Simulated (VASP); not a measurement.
# MnZn (Pm-3m) in VASP: notebook, part 2 of 2

VASP 6.6.1. Earlier steps stand in the parts before.

## (3) Vibrations by perturbation theory, LDA, collinear spin, ferromagnetic start

This run uses another cell than the first one, of 11.75 Å³/atom.

File INCAR:

```
SYSTEM = MnZn
PREC = Accurate
ENCUT = 500
EDIFF = 1E-8
ISMEAR = 0
SIGMA = 0.2
LREAL = .FALSE.
LASPH = .TRUE.
NELM = 200
ALGO = Normal
ISIF = 2
LWAVE = .FALSE.
LCHARG = .FALSE.
ISPIN = 2
MAGMOM = 2.76 0
LORBIT = 11
LMAXMIX = 4
GGA = CA
IBRION = 8
NSW = 1
GGA_COMPAT = .FALSE.
```

File KPOINTS:

```
Automatic mesh
0
G
  14 14 14
  0 0 0
```

File POSCAR:

```
MnZn
1.0
    2.8647126344      0.0000000000      0.0000000000
    0.0000000000      2.8647126344      0.0000000000
    0.0000000000      0.0000000000      2.8647126344
Mn Zn
1 1
Direct
    0.0000000000      0.0000000000      0.0000000000
    0.5000000000      0.5000000000      0.5000000000
```

Potentials or basis: VASP PAW LDA potentials, release 64 (Mn_pv, Zn).

The run is started by

```bash
cat potpaw_LDA.64/Mn_pv/POTCAR potpaw_LDA.64/Zn/POTCAR > POTCAR
mpirun -np 1 vasp_std > vasp.out
```

OUTCAR:

```text
SYSTEM = MnZn
   PREC = Accurate
   ENCUT = 500
   EDIFF = 1E-8
   ISMEAR = 0
   LREAL = .FALSE.
   LASPH = .TRUE.
   NELM = 200
   ISIF = 2
   ISPIN = 2
   LORBIT = 11
   GGA = CA
   IBRION = 8
   NSW = 1

 ion  position               nearest neighbor table
   1  0.000  0.000  0.000-   2 2.48   2 2.48   2 2.48   2 2.48   2 2.48   2 2.48   2 2.48   2 2.48

   2  0.500  0.500  0.500-   1 2.48   1 2.48   1 2.48   1 2.48   1 2.48   1 2.48   1 2.48   1 2.48

  LATTYP: Found a simple cubic cell.
 ALAT       =     2.8647126344

  Lattice vectors:

 A1 = (   2.8647126344,   0.0000000000,   0.0000000000)
 A2 = (   0.0000000000,   2.8647126344,   0.0000000000)
 A3 = (   0.0000000000,   0.0000000000,   2.8647126344)

Analysis of symmetry for initial positions (statically):
=====================================================================
 Subroutine PRICEL returns:
 Original cell was already a primitive cell.

 Routine SETGRP: Setting up the symmetry group for a
 simple cubic supercell.

 Subroutine GETGRP returns: Found 48 space group operations
 (whereof 48 operations were pure point group operations)
 out of a pool of 48 trial point group operations.

The static configuration has the point symmetry O_h .

Analysis of symmetry for dynamics (positions and initial velocities):
=====================================================================
 Subroutine PRICEL returns:
 Original cell was already a primitive cell.

 Routine SETGRP: Setting up the symmetry group for a
 simple cubic supercell.

 Subroutine GETGRP returns: Found 48 space group operations
 (whereof 48 operations were pure point group operations)
 out of a pool of 48 trial point group operations.

The dynamic configuration has the point symmetry O_h .

Analysis of structural, dynamic, and magnetic symmetry:
=====================================================================
 Subroutine PRICEL returns:
 Original cell was already a primitive cell.

 Routine SETGRP: Setting up the symmetry group for a
 simple cubic supercell.

 Subroutine GETGRP returns: Found 48 space group operations
 (whereof 48 operations were pure point group operations)
 out of a pool of 48 trial point group operations.

The overall configuration has the point symmetry O_h .

 Subroutine INISYM returns: Found 48 space group operations
 (whereof 48 operations are pure point group operations),
 and found     1 'primitive' translations

----------------------------------------------------------------------------------------
[... 1117 lines left out ...]
 [... further k-points ...]

------------------------ aborting loop because EDIFF is reached ----------------------------------------

  FORCE on cell =-STRESS in cart. coord.  units (eV):
  Direction    XX          YY          ZZ          XY          YZ          ZX
  --------------------------------------------------------------------------------------
  -------------------------------------------------------------------------------------
  Total        0.7719333      0.7719333      0.7719333     -0.0000000      0.0000000      0.0000000
  in kB       52.6074433     52.6074433     52.6074433     -0.0000000      0.0000000      0.0000000
  external PRESSURE =      52.6074433 kB  Pullay stress =       0.0000000 kB

 VOLUME and BASIS-vectors are now :
 -----------------------------------------------------------------------------
  energy-cutoff  :      500.00
  volume of cell :       23.51
      direct lattice vectors                 reciprocal lattice vectors
     2.864712634  0.000000000  0.000000000     0.349075153  0.000000000  0.000000000
     0.000000000  2.864712634  0.000000000     0.000000000  0.349075153  0.000000000
     0.000000000  0.000000000  2.864712634     0.000000000  0.000000000  0.349075153

 POSITION                                       TOTAL-FORCE (eV/Angst)
 -----------------------------------------------------------------------------------
      0.00000      0.00000      0.00000         0.000000      0.000000      0.000000
      1.43236      1.43236      1.43236         0.000000      0.000000      0.000000
 -----------------------------------------------------------------------------------
    total drift:                                0.000000      0.000000     -0.000000

  FREE ENERGIE OF THE ION-ELECTRON SYSTEM (eV)
  ---------------------------------------------------
  free  energy   TOTEN  =       -11.5647735912 eV

  energy  without entropy=      -11.5358381086  energy(sigma->0) =      -11.55030585

[... ionic steps 2 to 3 ...]

--------------------------------------- Ionic step        4  -------------------------------------------

------------------------ aborting loop because EDIFF is reached ----------------------------------------

[... ionic steps 5 to 6 ...]

--------------------------------------- Ionic step        7  -------------------------------------------

 Free energy of the ion-electron system (eV)
  ---------------------------------------------------
  ---------------------------------------------------
  free energy    TOTEN  =        -0.20647177 eV

  energy without entropy =       -0.20647177

------------------------ aborting loop because EDIFF is reached ----------------------------------------

 INTERNAL STRAIN TENSOR  FOR ION    2  DIRECTION 1   (eV/Angst):
 -----------------------------------------------------------------------------
     0.01182  0.00000  0.00000
    -0.00000 -0.00453  0.00000
     0.00000  0.00000 -0.00453

 INTERNAL STRAIN TENSOR FOR ION    2 for displacements in x,y,z  (eV/Angst):
          X           Y           Z          XY          YZ          ZX
  --------------------------------------------------------------------------------
  x     0.00000     0.00000     0.00000     0.00000     0.00000     0.00000
  y     0.00000     0.00000     0.00000     0.00000     0.00000     0.00000
  z     0.00000     0.00000     0.00000     0.00000     0.00000     0.00000

 SECOND DERIVATIVES (NOT SYMMETRIZED)
 ------------------------------------
               1X          1Y          1Z          2X          2Y          2Z
  1X    -8.608199   -0.000000   -0.000000    8.608199    0.000000    0.000000
  1Y    -0.000000   -8.608199    0.000000    0.000000    8.608199   -0.000000
  1Z     0.000000    0.000000   -8.608199   -0.000000   -0.000000    8.608199
  2X     8.583532    0.000000    0.000000   -8.583532   -0.000000    0.000000
  2Y     0.000000    8.583532    0.000000   -0.000000   -8.583532    0.000000
  2Z    -0.000000   -0.000000    8.583532    0.000000    0.000000   -8.583532

 Eigenvectors and eigenvalues of the dynamical matrix
 ----------------------------------------------------

   1 f  =    8.389073 THz    52.710099 2PiTHz  279.829350 cm-1    34.694402 meV
             X         Y         Z           dx          dy          dz
      0.000000  0.000000  0.000000     0.518508    0.524683    0.000000
      1.432356  1.432356  1.432356    -0.474584   -0.480236    0.000000
[... 21 lines left out ...]
   6 f/i=    0.005995 THz     0.037668 2PiTHz    0.199973 cm-1     0.024794 meV
             X         Y         Z           dx          dy          dz
      0.000000  0.000000  0.000000    -0.254076   -0.576051   -0.243859
      1.432356  1.432356  1.432356    -0.277592   -0.629366   -0.266429

--------------------------------------------------------------------------------------------------------

 ELASTIC MODULI CONTR FROM IONIC RELAXATION (kBar)
 Direction    XX          YY          ZZ          XY          YZ          ZX
 --------------------------------------------------------------------------------
 XX           0.0000      0.0000      0.0000      0.0000      0.0000      0.0000
 YY           0.0000      0.0000      0.0000      0.0000      0.0000      0.0000
 ZZ           0.0000      0.0000      0.0000      0.0000      0.0000      0.0000
 XY           0.0000      0.0000      0.0000      0.0000      0.0000      0.0000
 YZ           0.0000      0.0000      0.0000      0.0000      0.0000      0.0000
 ZX           0.0000      0.0000      0.0000      0.0000      0.0000      0.0000
 --------------------------------------------------------------------------------

 total charge

# of ion       s       p       d       tot
------------------------------------------
    1        0.319   6.301   5.180  11.801
    2        0.680   0.681   9.744  11.105
--------------------------------------------------
tot          0.999   6.983  14.924  22.906

 magnetization (x)

# of ion       s       p       d       tot
------------------------------------------
    1        0.007   0.005   2.495   2.507
    2       -0.030  -0.033   0.047  -0.016
--------------------------------------------------
tot         -0.023  -0.028   2.541   2.490
```

OSZICAR:

```text
N       E                     dE             d eps       ncg     rms          rms(c)
DAV:   1     0.156073191851E+03    0.15607E+03   -0.13742E+04  8640   0.213E+03
DAV:   2    -0.722972969192E+01   -0.16330E+03   -0.16059E+03  8166   0.403E+02
DAV:   3    -0.127907350022E+02   -0.55610E+01   -0.55198E+01  8835   0.892E+01
DAV:   4    -0.128455233779E+02   -0.54788E-01   -0.54777E-01  8738   0.847E+00
[... 49 lines left out ...]
RMM:  10    -0.206471919252E+00   -0.85379E-07    0.41537E-08 34460   0.164E-04    0.406E-05
RMM:  11    -0.206471873908E+00    0.45344E-07    0.46908E-08 35154   0.699E-05    0.132E-05
RMM:  12    -0.206471811729E+00    0.62179E-07    0.25717E-08 37093   0.307E-05    0.591E-06
RMM:  13    -0.206471774625E+00    0.37104E-07    0.15066E-08 36052   0.185E-05    0.175E-06
RMM:  14    -0.206471767514E+00    0.71116E-08    0.67655E-09 28155   0.130E-05    0.276E-07
 Linear response finished
```

Wall time 23 min (1 thread of Oxide Virtual Turin-like, shared host); peak memory 0.45 GiB.

Results:

```yaml
Net_moment: 2.55 μB per cell
Site_moments: Mn +2.51; Zn -0.02 μB
Valence_electrons_inside_the_program's_atomic_spheres: Mn 11.80; Zn 11.11
Highest_phonon_frequency_at_Γ: 280 cm⁻¹
```

Phonon frequencies in cm⁻¹ (negative: imaginary):
```tsv
q point	frequencies
(0.000, 0.000, 0.000)	0 0 0 280 280 280
```

Caveat: the cell stands under pressure or tension, which shifts response properties.
